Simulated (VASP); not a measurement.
Set up this calculation in VASP 6.6.1, as the native input.

| Property | Result |
| --- | --- |
| Task | single point |
| Functional | PBEsol |
| Potentials or basis | VASP PAW PBE potentials, release 64 (W_sv, S) |
| Cutoff | 520 eV |
| k mesh | 10 × 10 × 2 |
| Occupations | gaussian, width 0.05 eV |
| Spin | no spin polarisation |
| Dipole correction | no |
| Further INCAR settings | ALGO = Normal; EDIFF = 1e-06; NBANDS = 49 |

The structure of WS2 lies in POSCAR:

```
WS2
1.0
   -1.5790003843     -2.7349088907      0.0000000000
    1.5790003843     -2.7349088907      0.0000000000
    0.0000000000     -4.5579991573     18.4899900000
W S
3 6
Direct
   -0.5912263500     -0.5912263500      0.7095000000
    0.2976403167      0.2976403167      0.0428333333
    0.3532069833      0.3532069833      0.3761666667
    0.6168486600      0.6168486600      0.4598000000
   -0.3275846733     -0.3275846733      0.7931333333
    0.5612819933      0.5612819933      0.1264666667
    0.7579263500      0.7579263500      0.2905000000
   -0.1865069833     -0.1865069833      0.6238333333
   -0.1309403167     -0.1309403167      0.9571666667
```

This cell differs from its parent crystal: the part above a cut slid along it.

These files were run (other wordings do the same):

INCAR

```
SYSTEM = WS2
  PREC = Accurate
  ENCUT = 520
  EDIFF = 1E-6
  ISMEAR = 0
  SIGMA = 0.05
  LREAL = .False.
  LASPH = .True.
  NELM = 60
  ALGO = Normal
  ISIF = 2
  LWAVE = .False.
  LCHARG = .False.
  GGA = PS
  NBANDS = 49
```

KPOINTS

```
Automatic mesh
0
Gamma
  10 10 2
  0 0 0
```

Potentials or basis: VASP PAW PBE potentials, release 64 (W_sv, S).

The run is started by

```console
$ cat potpaw_PBE.64/W_sv/POTCAR potpaw_PBE.64/S/POTCAR > POTCAR
$ mpirun -np 1 vasp_std > vasp.out
```

Results of the run:

```
Pressure               : 3.1 GPa
Largest force          : 3.482 eV/Å
Band gap on the k mesh : zero (bands 39 and 40 overlap by 0.20 eV)
```

Caveat: the cell differs from its parent crystal (the part above a cut slid along it); the stress differs along the axes, from -0 to 6 GPa; the PAW data sets were made with another functional, which shifts forces and pressure a little; spin-orbit coupling is left out, which moves the levels of the heavy elements; this functional lacks dispersion, which binds layers or chains, so the pressure and a relaxed spacing across them are unreliable.

Wall time 14 min on 1 thread of Intel Xeon 8259CL (shared host), peak memory 0.5 GiB.
